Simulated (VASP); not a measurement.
Write the native input for VASP 6.6.1 that does the following.

- Task: single point
- Functional: PBE
- Potentials or basis: VASP PAW PBE potentials, release 64 (Eu)
- Cutoff: 520 eV
- k mesh: 14 × 14 × 14
- Occupations: fermi-dirac, width 0.05 eV
- Spin: collinear spin, ferromagnetic start
- Starting moments: [7.0] μB
- Dipole correction: no
- Further INCAR settings: ALGO = Normal; EDIFF = 1e-06; NBANDS = 18

The structure of Eu lies in POSCAR:

```
Eu
1.0
   -2.1624327475      2.1624327475      2.1624327475
    2.1624327475     -2.1624327475      2.1624327475
    2.1624327475      2.1624327475     -2.1624327475
Eu
1
Direct
    0.0000000000      0.0000000000      0.0000000000
```

The input as run:

INCAR

```
SYSTEM = Eu
ALGO = Normal ; EDIFF = 1E-6
ENCUT = 520 ; GGA = PE
ISIF = 2 ; ISMEAR = -1
ISPIN = 2 ; LASPH = .True.
LCHARG = .False. ; LMAXMIX = 6
LORBIT = 11 ; LREAL = .False.
LWAVE = .False. ; MAGMOM = 7
NBANDS = 18 ; NELM = 150
PREC = Accurate ; SIGMA = 0.05
```

KPOINTS

```
k-points
0
Gamma
  14 14 14
  0 0 0
```

Potentials or basis: VASP PAW PBE potentials, release 64 (Eu).

The run is started by

```sh
$ cat potpaw_PBE.64/Eu/POTCAR > POTCAR
$ mpirun -np 1 vasp_std > vasp.out
```

It gave:

```json
{
  "Pressure": "0.4 GPa",
  "Net moment": "7.24 μB per cell",
  "Site moments": "Eu +6.66 μB",
  "Valence electrons inside the program's atomic spheres": "Eu 14.74"
}
```

Run time: 2 min on 1 thread of AMD EPYC 9R45 96-Core Processor (Zen 5), on a shared host, peak memory 0.24 GiB.
